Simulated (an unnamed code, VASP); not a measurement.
## Zr: VASP beside the unnamed code

```xyz
2
Lattice="3.2320 0.0000 0.0000 -1.6160 2.7990 0.0000 0.0000 0.0000 5.1470" Properties=species:S:1:pos:R:3 pbc="T T T"
Zr    0.0000    1.8660    1.2868
Zr    1.6160    0.9330    3.8603
```

Alike in both runs: task electric field gradients; functional PBE; k mesh 13 × 13 × 7; occupations fermi-dirac, width 0.03 eV; non-collinear spin, spin-orbit coupling.

```csv
,VASP,unnamed code
version,VASP 6.6.1,unnamed code
potentials or method,"VASP PAW PBE potentials, release 64 (Zr_sv)","PAW with the unnamed code's default frozen-core files, fully relativistic files with spin-orbit coupling"
plane-wave cutoff (eV),520,420
valence electrons in the cell,24,24
```

|  | VASP | unnamed code | unnamed code less VASP |
| --- | --- | --- | --- |
| pressure (GPa) | 0.5 | 0.5 | +0.02 |
| traceless stress, the component that is largest in VASP (GPa) | 0.59 | 0.59 | -0.001 |
| size of Vzz on the site where it differs most (V/Å²) | 39.5 | 40.4 | +0.87 |

With one functional, cell and mesh, what is left measures potentials, basis and numerics.

Cost of the runs:

|  | VASP | unnamed code |
| --- | --- | --- |
| wall time | not given | 44 s |
| run on | 1 core | 1 thread |
| processor | Intel Xeon Platinum 8259CL (Skylake/Cascade Lake) | Arm Neoverse V1 |
| launch command | `mpirun -np 1 vasp_ncl > vasp.out` | `dft run input.yaml --threads 1 --pin off --max-ram 2048MiB --backend cpu --events-out ev --progress --plain --runs-dir out` |

Each time is that of a single run on a shared host, so it is rough. A run may also have computed things that aren't shown. The unnamed code was a development build.
